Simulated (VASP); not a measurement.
# NaTlO (P6_3mc) in VASP: notebook

NaTlO is run at these levels: LDA; tasks: single point.

Program: VASP 6.6.1. These are calculated values, not measurements. Logs are shortened: lines on timing, memory, paths and dates and some standing lists are left out, and cuts for length are marked.

## Step 1: The cell of the first run

Symmetry: P6_3mc, No. 186, hexagonal system. Conventional cell: a = 3.484 Å, b = 3.484 Å, c = 11.395 Å, α = 90.00°, β = 90.00°, γ = 120.00°. Within 3.0 Å of Na (site symmetry 3m) lie 3 O at 2.29 Å. Tl (site symmetry 3m) has 3 O at 2.47 Å and 4 Na at 3.17 to 3.23 Å within 3.3 Å. O (site symmetry 3m) has 3 Na at 2.29 Å and 3 Tl at 2.47 Å within 3.0 Å.

## Step 2: Single point, LDA

INCAR reads:

```
SYSTEM = NaTlO
ALGO = Normal
EDIFF = 1E-6
ENCUT = 520
ISIF = 2
ISMEAR = 0
LASPH = .True.
LCHARG = .False.
LREAL = .False.
LWAVE = .False.
NBANDS = 35
NELM = 80
PREC = Accurate
SIGMA = 0.01
```

KPOINTS reads:

```
k-points
0
Gamma
  6 6 2
  0 0 0
```

POSCAR reads:

```
NaTlO
1.0
    3.4843866200      0.0000000000      0.0000000000
   -1.7421933100      3.0175673300      0.0000000000
    0.0000000000      0.0000000000     11.3945916300
Na Tl O
2 2 2
Direct
    0.6666666667      0.3333333333      0.8938852900
    0.3333333333      0.6666666667      0.3938852900
    0.3333333333      0.6666666667      0.1157190300
    0.6666666667      0.3333333333      0.6157190300
    0.0000000000      0.0000000000      0.9903956800
    0.0000000000      0.0000000000      0.4903956800
```

Potentials or basis: VASP PAW LDA potentials, release 64 (Na_pv, Tl_d, O).

Command:

```bash
cat potpaw_LDA.64/Na_pv/POTCAR potpaw_LDA.64/Tl_d/POTCAR potpaw_LDA.64/O/POTCAR > POTCAR
mpirun -np 1 vasp_std > vasp.out
```

OUTCAR:

```text
SYSTEM = NaTlO
   EDIFF = 1E-6
   ENCUT = 520
   ISIF = 2
   ISMEAR = 0
   LASPH = .True.
   LREAL = .False.
   NELM = 80
   PREC = Accurate

 ion  position               nearest neighbor table
   1  0.667  0.333  0.894-   5 2.29   5 2.29   5 2.29   4 3.17   3 3.23   3 3.23   3 3.23
   2  0.333  0.667  0.394-   6 2.29   6 2.29   6 2.29   3 3.17   4 3.23   4 3.23   4 3.23
   3  0.333  0.667  0.116-   5 2.47   5 2.47   5 2.47   2 3.17   1 3.23   1 3.23   1 3.23
   4  0.667  0.333  0.616-   6 2.47   6 2.47   6 2.47   1 3.17   2 3.23   2 3.23   2 3.23
   5  0.000  0.000  0.990-   1 2.29   1 2.29   1 2.29   3 2.47   3 2.47   3 2.47
   6  0.000  0.000  0.490-   2 2.29   2 2.29   2 2.29   4 2.47   4 2.47   4 2.47

  LATTYP: Found a hexagonal cell.
 ALAT       =     3.4843866200
 C/A-ratio  =     3.2701857953

  Lattice vectors:

 A1 = (   3.4843866200,   0.0000000000,   0.0000000000)
 A2 = (  -1.7421933100,   3.0175673300,   0.0000000000)
 A3 = (   0.0000000000,   0.0000000000,  11.3945916300)

Analysis of symmetry for initial positions (statically):
=====================================================================
 Subroutine PRICEL returns:
 Original cell was already a primitive cell.

 Routine SETGRP: Setting up the symmetry group for a
 hexagonal supercell.

 Subroutine GETGRP returns: Found 12 space group operations
 (whereof  6 operations were pure point group operations)
 out of a pool of 24 trial point group operations.

The static configuration has the point symmetry C_3v.
 The point group associated with its full space group is C_6v.

Analysis of symmetry for dynamics (positions and initial velocities):
=====================================================================
 Subroutine PRICEL returns:
 Original cell was already a primitive cell.

 Routine SETGRP: Setting up the symmetry group for a
 hexagonal supercell.

 Subroutine GETGRP returns: Found 12 space group operations
 (whereof  6 operations were pure point group operations)
 out of a pool of 24 trial point group operations.

The dynamic configuration has the point symmetry C_3v.
 The point group associated with its full space group is C_6v.

 Subroutine INISYM returns: Found 12 space group operations
 (whereof  6 operations are pure point group operations),
 and found     1 'primitive' translations

----------------------------------------------------------------------------------------

                                     Primitive cell

  volume of cell :     119.8070

  direct lattice vectors                    reciprocal lattice vectors
     3.484386620  0.000000000  0.000000000     0.286994559  0.165696386  0.000000000
    -1.742193310  3.017567330  0.000000000     0.000000000  0.331392771  0.000000000
     0.000000000  0.000000000 11.394591630     0.000000000  0.000000000  0.087760934

  length of vectors
     3.484386620  3.484386620 11.394591630     0.331392771  0.331392771  0.087760934

  position of ions in fractional coordinates (direct lattice)
     0.666666667  0.333333333  0.893885290
     0.333333333  0.666666667  0.393885290
     0.333333333  0.666666667  0.115719030
     0.666666667  0.333333333  0.615719030
     0.000000000  0.000000000  0.990395680
     0.000000000  0.000000000  0.490395680

  ion indices of the primitive-cell ions
   primitive index   ion index
                 1           1
                 2           2
                 3           3
                 4           4
                 5           5
                 6           6

----------------------------------------------------------------------------------------

 KPOINTS: k-points

Automatic generation of k-mesh.
 Grid dimensions read from file:
 generate k-points for:    6    6    2

 Generating k-lattice:

  Cartesian coordinates                     Fractional coordinates (reciprocal lattice)
     0.047832426  0.027616064  0.000000000     0.166666667  0.000000000  0.000000000
     0.000000000  0.055232129  0.000000000     0.000000000  0.166666667  0.000000000
     0.000000000  0.000000000  0.043880467     0.000000000  0.000000000  0.500000000

  Length of vectors
     0.055232129  0.055232129  0.043880467

  Shift w.r.t. Gamma in fractional coordinates (k-lattice)
     0.000000000  0.000000000  0.000000000

 Subroutine IBZKPT returns following result:
 ===========================================

 Found     14 irreducible k-points:

 Following reciprocal coordinates:
            Coordinates               Weight
  0.000000  0.000000  0.000000      1.000000
  0.166667  0.000000  0.000000      6.000000
  0.333333  0.000000  0.000000      6.000000
  0.500000  0.000000  0.000000      3.000000
  0.166667  0.166667  0.000000      6.000000
  0.333333  0.166667  0.000000     12.000000
  0.333333  0.333333  0.000000      2.000000
  0.000000  0.000000  0.500000      1.000000
  0.166667  0.000000  0.500000      6.000000
  0.333333  0.000000  0.500000      6.000000
  0.500000  0.000000  0.500000      3.000000
  0.166667  0.166667  0.500000      6.000000
  0.333333  0.166667  0.500000     12.000000
  0.333333  0.333333  0.500000      2.000000
   k-points           NKPTS =     14   k-points in BZ     NKDIM =     14   number of bands    NBANDS=     35
   number of dos      NEDOS =    301   number of ions     NIONS =      6
   total plane-waves  NPLWV =  70560
   dimension x,y,z NGX =    28 NGY =   28 NGZ =   90
   dimension x,y,z NGXF=    56 NGYF=   56 NGZF=  180
   ions per type =               2   2   2
   NGX,Y,Z   is equivalent  to a cutoff of  13.36, 13.36, 13.13 a.u.
   NGXF,Y,Z  is equivalent  to a cutoff of  26.72, 26.72, 26.26 a.u.
 SYSTEM =  NaTlO
   PREC   = accura    normal or accurate (medium, high low for compatibility)
   ISTART =      0    job   : 0-new  1-cont  2-samecut
   ICHARG =      2    charge: 1-file 2-atom 10-const
   ISPIN  =      1    spin polarized calculation?
   LNONCOLLINEAR =      F non collinear calculations
   LSORBIT =      F    spin-orbit coupling
   LASPH  =      T    aspherical Exc in radial PAW
   ENCUT  =  520.0 eV  38.22 Ry    6.18 a.u.   6.48  6.48 21.19*2*pi/ulx,y,z
   NELM   =     80;   NELMIN=  2; NELMDL= -5     # of ELM steps
   EDIFF  = 0.1E-05   stopping-criterion for ELM
   LREAL  =      F    real-space projection
   EDIFFG = 0.1E-04   stopping-criterion for IOM
   NSW    =      0    number of steps for IOM
   IBRION =     -1    ionic relax: 0-MD 1-quasi-New 2-CG
   NFREE  =      0    steps in history (QN), initial steepest desc. (CG)
   ISIF   =      2    stress and relaxation
   ISYM   =      2    0-nonsym 1-usesym 2-fastsym
   POTIM  = 0.5000    time-step for ionic-motion
   TEBEG  =    0.0;   TEEND  =   0.0 temperature during run
   PSTRESS=    0.0 pullay stress
   NELECT =      52.0000    total number of electrons
   NUPDOWN=      -1.0000    fix difference up-down
   EMIN   =  10.00;   EMAX   =-10.00  energy-range for DOS
   EFERMI =   0.00;   METHOD = LEGACY
   ISMEAR =     0;   SIGMA  =   0.01  broadening in eV -4-tet -1-fermi 0-gaus
   EFERMI_NEDOS =   21; number of points for ismear=-14 and -15
   IALGO  =     38    algorithm
   IMIX   =      4    mixing-type and parameters
     AMIX     =   0.40;   BMIX     =  1.00
     AMIX_MAG =   1.60;   BMIX_MAG =  1.00
  volume/ion in A,a.u.               =      19.97       134.75
  Fermi-wavevector in a.u.,A,eV,Ry     =   1.239506  2.342326 20.903648  1.536375
  Thomas-Fermi vector in A             =   2.373986
   LORBIT       =      0    0 simple, 1 ext, 2 COOP (PROOUT), +10 PAW based schemes
   GGA     = CA    functional components
   LHFCALC =     F    Hartree Fock is set to
   AEXX    =    0.0000 exact exchange contribution
   IVDW    =     0    specifies the selected vdW correction
   LEPSILON=     F    determine dielectric tensor
   LRPA    =     F    only Hartree local field effects (RPA)
 non-spin polarized calculation
 Gauss-broadening in eV      SIGMA  =   0.01
  energy-cutoff  :      520.00
  volume of cell :      119.81
 maximum number of plane-waves:      3270
 NGX is ok and might be reduce to    28

 number of electron      51.9999997 magnetization

 Free energy of the ion-electron system (eV)
  ---------------------------------------------------
  ext. energy  EPLUGINS =         0.00000000
  ---------------------------------------------------
  free energy    TOTEN  =       -26.00977179 eV

  energy without entropy =      -26.00977179  energy(sigma->0) =      -26.00977179

 E-fermi :   2.2956     XC(G=0):  -9.5181

 val. band max:        2.2322981876   @ k =   0.3333   0.3333   0.5000
 cond. band min:       3.1469731399   @ k =   0.0000   0.0000   0.0000
 fundamental gap:      0.9146749523
 Fermi energy:         2.2956404682

 k-point     1 :       0.0000    0.0000    0.0000
  band No.  band energies     occupation
      1     -19.9596      2.00000
      2     -19.9577      2.00000
      3     -19.8572      2.00000
      4     -19.8572      2.00000
      5     -19.8572      2.00000
      6     -19.8572      2.00000
[... 27 lines left out ...]
     34      12.6496      0.00000
     35      12.6857      0.00000

 k-point     2 :       0.1667    0.0000    0.0000
  band No.  band energies     occupation
      1     -19.9545      2.00000
      2     -19.9529      2.00000
      3     -19.8792      2.00000
      4     -19.8791      2.00000
      5     -19.8614      2.00000
      6     -19.8613      2.00000
[... 27 lines left out ...]
     34      11.9129      0.00000
     35      12.5823      0.00000

 k-point     3 :       0.3333    0.0000    0.0000
  band No.  band energies     occupation
      1     -19.9468      2.00000
      2     -19.9458      2.00000
      3     -19.9199      2.00000
      4     -19.9195      2.00000
      5     -19.8697      2.00000
      6     -19.8696      2.00000
[... 27 lines left out ...]
     34      10.8621      0.00000
     35      11.2419      0.00000
[... 343 lines left out ...]
 k-point    13 :       0.3333    0.1667    0.5000
  band No.  band energies     occupation
      1     -19.9438      2.00000
      2     -19.9438      2.00000
      3     -19.9276      2.00000
      4     -19.9276      2.00000
      5     -19.8846      2.00000
      6     -19.8846      2.00000
[... 27 lines left out ...]
     34       9.3683      0.00000
     35      11.5787      0.00000

 k-point    14 :       0.3333    0.3333    0.5000
  band No.  band energies     occupation
      1     -19.9337      2.00000
      2     -19.9337      2.00000
      3     -19.9289      2.00000
      4     -19.9289      2.00000
      5     -19.9035      2.00000
      6     -19.9035      2.00000
[... 27 lines left out ...]
     34       9.1899      0.00000
     35      10.9523      0.00000

------------------------ aborting loop because EDIFF is reached ----------------------------------------

  FORCE on cell =-STRESS in cart. coord.  units (eV):
  Direction    XX          YY          ZZ          XY          YZ          ZX
  --------------------------------------------------------------------------------------
  -------------------------------------------------------------------------------------
  Total       -2.1927152     -2.1927152     -1.8452809      0.0000000      0.0000000      0.0000000
  in kB      -29.3231578    -29.3231578    -24.6769224      0.0000000      0.0000000      0.0000000
  external PRESSURE =     -27.7744127 kB  Pullay stress =       0.0000000 kB

 VOLUME and BASIS-vectors are now :
 -----------------------------------------------------------------------------
  energy-cutoff  :      520.00
  volume of cell :      119.81
      direct lattice vectors                 reciprocal lattice vectors
     3.484386620  0.000000000  0.000000000     0.286994559  0.165696386  0.000000000
    -1.742193310  3.017567330  0.000000000     0.000000000  0.331392771  0.000000000
     0.000000000  0.000000000 11.394591630     0.000000000  0.000000000  0.087760934

 POSITION                                       TOTAL-FORCE (eV/Angst)
 -----------------------------------------------------------------------------------
      1.74219      1.00586     10.18546        -0.000000     -0.000000      0.124411
     -0.00000      2.01171      4.48816         0.000000     -0.000000      0.124411
     -0.00000      2.01171      1.31857         0.000000     -0.000000     -0.276283
      1.74219      1.00586      7.01587        -0.000000      0.000000     -0.276283
      0.00000      0.00000     11.28515        -0.000000      0.000000      0.151872
      0.00000      0.00000      5.58786         0.000000     -0.000000      0.151872
 -----------------------------------------------------------------------------------
    total drift:                                0.000000      0.000000      0.000876

  FREE ENERGIE OF THE ION-ELECTRON SYSTEM (eV)
  ---------------------------------------------------
  free  energy   TOTEN  =       -26.0097717926 eV

  energy  without entropy=      -26.0097717926  energy(sigma->0) =      -26.00977179
```

Wall time 62 s (1 thread of Intel Xeon 8481C, shared host); peak memory 0.23 GiB.

Results:

```
Free energy            : -26.0098 eV
Pressure               : -2.8 GPa
Largest force          : 0.276 eV/Å
Band gap on the k mesh : 0.91 eV (least direct gap 1.53 eV)
```

Forces in eV/Å, atoms in the order of the input:
```
Na   0.000  0.000  0.124
Na   0.000  0.000  0.124
Tl   0.000  0.000 -0.276
Tl   0.000  0.000 -0.276
O    0.000  0.000  0.152
O    0.000  0.000  0.152
```

Levels at points of the mesh, in eV from the valence-band top:
| k point | band 22 | band 23 | band 24 | band 25 | band 26 | band 27 | band 28 | band 29 | band 30 | band 31 |
| --- | --- | --- | --- | --- | --- | --- | --- | --- | --- | --- |
| (0.00, 0.00, 0.00) | -0.75 | -0.75 | -0.75 | -0.75 | -0.62 | 0.91 | 2.89 | 4.95 | 7.54 | 10.33 |
| (0.50, 0.00, 0.00) | -2.07 | -1.18 | -1.17 | -0.62 | -0.16 | 1.83 | 2.55 | 5.04 | 5.41 | 5.73 |
| (0.00, 0.00, 0.50) | -1.22 | -0.75 | -0.75 | -0.75 | -0.75 | 1.85 | 1.85 | 6.21 | 6.21 | 10.37 |
| (0.50, 0.00, 0.50) | -2.16 | -1.18 | -1.18 | -0.40 | -0.40 | 2.16 | 2.16 | 5.27 | 5.27 | 6.36 |

Caveat: spin-orbit coupling is left out, which moves the levels of the heavy elements.

## Step 3: Single point, LDA

INCAR reads:

```
PREC = Accurate ; ENCUT = 520
EDIFF = 1E-6 ; ISMEAR = 0
SIGMA = 0.01 ; LREAL = False
LASPH = True ; NELM = 100
ALGO = Normal ; ISIF = 2
LWAVE = False ; LCHARG = False
NBANDS = 35
```

KPOINTS reads:

```
Automatic mesh
0
Gamma
  6 6 2
```

POSCAR is that of step 2.

Potentials or basis: VASP PAW LDA potentials, release 64 (Na_pv, Tl_d, O).

Command:

```bash
cat potpaw_LDA.64/Na_pv/POTCAR potpaw_LDA.64/Tl_d/POTCAR potpaw_LDA.64/O/POTCAR > POTCAR
mpirun -np 1 vasp_std > vasp.out
```

OUTCAR:

```text
PREC = Accurate
   ENCUT = 520
   EDIFF = 1E-6
   ISMEAR = 0
   LREAL = False
   LASPH = True
   NELM = 100
   ISIF = 2

 ion  position               nearest neighbor table
   1  0.667  0.333  0.894-   5 2.29   5 2.29   5 2.29   4 3.17   3 3.23   3 3.23   3 3.23
   2  0.333  0.667  0.394-   6 2.29   6 2.29   6 2.29   3 3.17   4 3.23   4 3.23   4 3.23
   3  0.333  0.667  0.116-   5 2.47   5 2.47   5 2.47   2 3.17   1 3.23   1 3.23   1 3.23
   4  0.667  0.333  0.616-   6 2.47   6 2.47   6 2.47   1 3.17   2 3.23   2 3.23   2 3.23
   5  0.000  0.000  0.990-   1 2.29   1 2.29   1 2.29   3 2.47   3 2.47   3 2.47
   6  0.000  0.000  0.490-   2 2.29   2 2.29   2 2.29   4 2.47   4 2.47   4 2.47

  LATTYP: Found a hexagonal cell.
 ALAT       =     3.4843866200
 C/A-ratio  =     3.2701857953

  Lattice vectors:

 A1 = (   3.4843866200,   0.0000000000,   0.0000000000)
 A2 = (  -1.7421933100,   3.0175673300,   0.0000000000)
 A3 = (   0.0000000000,   0.0000000000,  11.3945916300)

Analysis of symmetry for initial positions (statically):
=====================================================================
 Subroutine PRICEL returns:
[... 174 lines left out ...]
 cond. band min:       3.1469731399   @ k =   0.0000   0.0000   0.0000
 fundamental gap:      0.9146749523
 Fermi energy:         2.2956404682

 k-point     1 :       0.0000    0.0000    0.0000
  band No.  band energies     occupation
      1     -19.9596      2.00000
      2     -19.9577      2.00000
      3     -19.8572      2.00000
      4     -19.8572      2.00000
      5     -19.8572      2.00000
      6     -19.8572      2.00000
[... 521 lines left out ...]
     34       9.1899      0.00000
     35      10.9523      0.00000

------------------------ aborting loop because EDIFF is reached ----------------------------------------

  FORCE on cell =-STRESS in cart. coord.  units (eV):
  Direction    XX          YY          ZZ          XY          YZ          ZX
  --------------------------------------------------------------------------------------
  -------------------------------------------------------------------------------------
  Total       -2.1927152     -2.1927152     -1.8452809      0.0000000      0.0000000      0.0000000
  in kB      -29.3231578    -29.3231578    -24.6769224      0.0000000      0.0000000      0.0000000
  external PRESSURE =     -27.7744127 kB  Pullay stress =       0.0000000 kB

 VOLUME and BASIS-vectors are now :
 -----------------------------------------------------------------------------
  energy-cutoff  :      520.00
  volume of cell :      119.81
      direct lattice vectors                 reciprocal lattice vectors
     3.484386620  0.000000000  0.000000000     0.286994559  0.165696386  0.000000000
    -1.742193310  3.017567330  0.000000000     0.000000000  0.331392771  0.000000000
     0.000000000  0.000000000 11.394591630     0.000000000  0.000000000  0.087760934

 POSITION                                       TOTAL-FORCE (eV/Angst)
 -----------------------------------------------------------------------------------
      1.74219      1.00586     10.18546        -0.000000     -0.000000      0.124411
     -0.00000      2.01171      4.48816         0.000000     -0.000000      0.124411
     -0.00000      2.01171      1.31857         0.000000     -0.000000     -0.276283
      1.74219      1.00586      7.01587        -0.000000      0.000000     -0.276283
      0.00000      0.00000     11.28515        -0.000000      0.000000      0.151872
      0.00000      0.00000      5.58786         0.000000     -0.000000      0.151872
 -----------------------------------------------------------------------------------
    total drift:                                0.000000      0.000000      0.000876

  FREE ENERGIE OF THE ION-ELECTRON SYSTEM (eV)
  ---------------------------------------------------
  free  energy   TOTEN  =       -26.0097717926 eV

  energy  without entropy=      -26.0097717926  energy(sigma->0) =      -26.00977179
```

Run time: 52 s. Hardware: 1 thread of Intel Xeon 8481C, shared host; peak memory 0.23 GiB.

Results:

- Free energy: -26.0098 eV
- Pressure: -2.8 GPa
- Largest force: 0.276 eV/Å
- Band gap on the k mesh: 0.91 eV (least direct gap 1.53 eV)

Forces in eV/Å, atoms in the order of the input:
```
Na   0.000  0.000  0.124
Na   0.000  0.000  0.124
Tl   0.000  0.000 -0.276
Tl   0.000  0.000 -0.276
O    0.000  0.000  0.152
O    0.000  0.000  0.152
```

Stress tensor (GPa, compression positive):
```
-2.93  0.00  0.00
 0.00 -2.93  0.00
 0.00  0.00 -2.47
```

Caveat: spin-orbit coupling is left out, which moves the levels of the heavy elements. A k mesh can miss the band edges.
